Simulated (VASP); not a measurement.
## ScSi2: single point with PBE+D3(BJ)

The system is ScSi2.

```xyz
3
Lattice="4.0408 0.0000 0.0000 -2.0204 3.4994 0.0000 0.0000 0.0000 3.5909" Properties=species:S:1:pos:R:3 pbc="T T T"
Sc    0.0000    0.0000    0.0000
Si    0.0000    2.3330    1.7954
Si    2.0204    1.1665    1.7954
```

```yaml
Program: VASP 6.6.1
Task: single point
Functional: PBE
Dispersion: D3(BJ)
Potentials_or_basis: VASP PAW PBE potentials, release 64 (Sc_sv, Si)
Cutoff: 500 eV
k_mesh: 8 × 8 × 6
Occupations: gaussian, width 0.05 eV
Spin: no spin polarisation
```

```
Pressure                   : -4.2 GPa
Band gap on the k mesh     : zero (an odd number of electrons rules out a gap without spin polarisation)
Dispersion energy per atom : -0.429 eV
```

Stress tensor (GPa, compression positive):
```
-4.51  0.00  0.00
 0.00 -4.51  0.00
 0.00  0.00 -3.60
```

Levels at points of the mesh, in eV from the Fermi level:
```
           k point  band 6  band 7  band 8  band 9  band 10  band 11  band 12  band 13  band 14  band 15
(0.00, 0.00, 0.00)   -3.67   -3.67   -1.49   -1.32    -1.11     0.62     0.62     1.73     1.73     3.03
(0.50, 0.00, 0.00)   -9.08   -4.31   -2.77   -1.53     1.25     1.61     1.83     1.88     2.89     3.64
(0.00, 0.00, 0.50)   -6.53   -2.41   -2.41   -1.38    -1.38     0.21     0.21     0.35     2.42     2.85
(0.50, 0.00, 0.50)   -7.81   -4.50   -4.11   -3.57    -0.43     2.08     2.29     2.97     3.08     3.09
```

Wall time 41 s on 1 thread of Intel(R) Xeon(R) Processor (Emerald Rapids), on a shared host, peak memory 0.19 GiB.

Caveat: three body term missing; the cell stands under tension; an odd number of electrons without spin polarisation forces a metal; a magnetic or distorted state may lie lower.
